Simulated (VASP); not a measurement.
A run of VASP 6.6.1 is set up as follows.

INCAR

```
ALGO = Normal
EDIFF = 1E-6
ENCUT = 520
GGA = PE
ISIF = 2
ISMEAR = -1
LASPH = T
LCHARG = F
LREAL = F
LWAVE = F
NBANDS = 55
NELM = 100
PREC = Accurate
SIGMA = 0.05
```

File KPOINTS:

```
k-points
0
Gamma
  4 4 4
```

The input POSCAR:

```
In2O3
1.0
    2.7435000000      1.5839604635      4.8366666667
   -2.7435000000      1.5839604635      4.8366666667
    0.0000000000     -3.1679209270      4.8366666667
In O
4 6
Direct
    0.8573100000      0.8573100000      0.8573100000
    0.6426900000      0.6426900000      0.6426900000
    0.1426900000      0.1426900000      0.1426900000
    0.3573100000      0.3573100000      0.3573100000
    0.0480000000      0.7500000000      0.4520000000
    0.7500000000      0.4520000000      0.0480000000
    0.4520000000      0.0480000000      0.7500000000
    0.9520000000      0.2500000000      0.5480000000
    0.2500000000      0.5480000000      0.9520000000
    0.5480000000      0.9520000000      0.2500000000
```

Potentials or basis: VASP PAW PBE potentials, release 64 (In_d, O).

Command:

```sh
$ cat potpaw_PBE.64/In_d/POTCAR potpaw_PBE.64/O/POTCAR > POTCAR
$ mpirun -np 1 vasp_std > vasp.out
```

(1) What does it give for the largest force?

(2) Estimate the pressure.

Results:

(1) 0.139 eV/Å.

(2) 8.9 GPa.

Caveat: the cell stands under pressure.

Timing: the PBE single point behind this (10 atoms in its input) took 2.4 min of wall time on one MPI rank of Intel Xeon Platinum 8259CL (Skylake/Cascade Lake). The host was shared, so the time is rough.
